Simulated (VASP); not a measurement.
Sn4TeSe3:

```
Sn Se Te
1.0
     6.09000    0.00000    0.00000
     0.00000    6.09000    0.00000
     0.00000    0.00000    6.09000
Sn Se Te
4 3 1
Direct
  0.00000 0.00000 0.00000
  0.00000 0.50000 0.50000
  0.50000 0.00000 0.50000
  0.50000 0.50000 0.00000
  0.50000 0.50000 0.50000
  0.00000 0.00000 0.50000
  0.00000 0.50000 0.00000
  0.50000 0.00000 0.00000
```

| Item | Value |
| --- | --- |
| Program | VASP 6.6.1 |
| Task | relaxation of volume and atoms at fixed shape |
| Functional | LDA |
| Potentials or basis | VASP PAW LDA potentials, release 64 (Sn_d, Se, Te) |
| Cutoff | 500 eV |
| k mesh | 4 × 4 × 4 |
| Occupations | methfessel-paxton, width 0.01 eV |
| Spin | no spin polarisation |

At the start: pressure -2.7 GPa; volume 28.23 Å³/atom.

**Question.** How do energy, volume and symmetry change on relaxing?

**Answer.** Over 3 steps the energy falls by 13.0 meV/atom and the volume is 26.76 Å³/atom (-5.2 %); space group Pm-3m (No. 221, to 0.1 Å) before and after.

The path:
| step | energy change (eV) | largest force (eV/Å) | pressure (GPa) | volume (Å³) |
| --- | --- | --- | --- | --- |
| 1 | 0.0000 | 0.0000 | -2.66 | 225.87 |
| 2 | -0.0950 | 0.0000 | 0.89 | 210.88 |
| 3 | -0.1037 | 0.0000 | 0.01 | 214.05 |

Final structure:
```yaml
crystal:
  lattice:
    - [5.98187, 0.00000, 0.00000]
    - [0.00000, 5.98187, 0.00000]
    - [0.00000, 0.00000, 5.98187]
  atoms:
    - { symbol: Sn, position: [0.00000, 0.00000, 0.00000] }
    - { symbol: Sn, position: [0.00000, 0.50000, 0.50000] }
    - { symbol: Sn, position: [0.50000, 0.00000, 0.50000] }
    - { symbol: Sn, position: [0.50000, 0.50000, 0.00000] }
    - { symbol: Se, position: [0.50000, 0.50000, 0.50000] }
    - { symbol: Se, position: [0.00000, 0.00000, 0.50000] }
    - { symbol: Se, position: [0.00000, 0.50000, 0.00000] }
    - { symbol: Te, position: [0.50000, 0.00000, 0.00000] }
```

Cost: the LDA cell relaxation behind this (8 atoms in its input) needed 3.1 min (wall time) on one MPI rank of virtual AMD Turin. Launch command: `mpirun -np 1 vasp_std > vasp.out`. The host was shared, so the time is rough.
